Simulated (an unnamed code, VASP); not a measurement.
Two plane-wave programs on Ga3Sb2N

The input INCAR:

```
PREC = Accurate ; ENCUT = 520
EDIFF = 1E-6 ; ISMEAR = -1
SIGMA = 0.02 ; LREAL = False
LASPH = True ; NELM = 80
ALGO = Normal ; ISIF = 2
LWAVE = False ; LCHARG = False
GGA = PE ; NBANDS = 36
```

File KPOINTS:

```
regular mesh
0
Gamma
  10 10 10
```

File POSCAR:

```
Ga3Sb2N
1.0
   -1.9823673357      1.9823673357      8.3796081865
    1.9823673357     -1.9823673357      8.3796081865
    1.9823673357      1.9823673357     -8.3796081865
N Ga Sb
1 3 2
Direct
    0.0000000000      0.0000000000      0.0000000000
    0.5521183717      0.0521183717      0.5000000000
    0.2500000000      0.7500000000      0.5000000000
    0.9478816283      0.4478816283      0.5000000000
    0.6524764823      0.6524764823      0.0000000000
    0.3475235177      0.3475235177      0.0000000000
```

Input for the unnamed code:

```yaml
crystal:
  lattice:
    - [-1.9823673357, 1.9823673357, 8.3796081865]
    - [1.9823673357, -1.9823673357, 8.3796081865]
    - [1.9823673357, 1.9823673357, -8.3796081865]
  atoms:
    - { symbol: "N", position: [0.0, 0.0, 0.0] }
    - { symbol: Ga, position: [0.5521183717, 0.0521183717, 0.5] }
    - { symbol: Sb, position: [0.6524764823, 0.6524764823, 0.0] }
    - { symbol: Ga, position: [0.25, 0.75, 0.5] }
    - { symbol: Sb, position: [0.3475235177, 0.3475235177, 0.0] }
    - { symbol: Ga, position: [0.9478816283, 0.4478816283, 0.5] }
kpoints:
  mp_grid: { grid: [10, 10, 10] }
  band_path:
    path:
      - [[0.0, 0.0, 0.0], [-3.983688165936e-18, 3.983688165936e-18, 0.5], [0.25, 0.25, 0.25], [1.70747382633e-17, 0.5, -1.70747382633e-17], [0.0, 0.0, 0.0], [0.5, 0.5, -0.5], [0.2639913896, 0.7360086104, -0.2639913896]]
      - [[-0.2639913896, 0.2639913896, 0.2639913896], [0.0, 0.0, 0.0]]
      - [[-3.983688165936e-18, 3.983688165936e-18, 0.5], [-0.02798277920005, 0.02798277920005, 0.5]]
      - [[0.5, 0.5, -0.02798277920005], [0.5, 0.5, -0.5]]
    npoints: 10
hamiltonian:
  xc: pbe
scf:
  occupations: { method: fermi_dirac, width: 0.02 }
  n_extra_bands: 5
output:
  forces: true
  stress: true
  eigenvalues: true
```

Alike in both runs: task single point; functional PBE; k mesh 10 × 10 × 10; occupations fermi-dirac, width 0.02 eV; no spin polarisation.

```csv
,VASP,unnamed code
version,VASP 6.6.1,unnamed code
potentials or method,"VASP PAW PBE potentials, release 64 (N, Ga_d, Sb)","plane waves, PAW"
plane-wave cutoff (eV),520,420
valence electrons in the cell,54,74
```

|  | VASP | unnamed code | unnamed code less VASP |
| --- | --- | --- | --- |
| pressure (GPa) | 2.8 | 2.6 | -0.16 |
| rms of the force components (eV/Å) | 0.074 | 0.072 | -0.0014 |

VASP's potentials hold 54 valence electrons a cell and the unnamed code's 74, so a difference there can come from the potentials and not from the codes.

Neither program's run includes spin-orbit coupling.

Run times:

- unnamed code: 36 s of wall time on 4 threads of an Intel Xeon at 2.5 GHz (Skylake/Cascade Lake), started by `dft run input.yaml --threads 4 --pin off --max-ram 6451MiB --backend cpu --events-out ev --progress --plain --runs-dir out`.

Each run was timed once on a host shared with other jobs, which can slow it. A run may also have computed things that aren't shown. The unnamed code was a development build. These times show the scale of the cost.
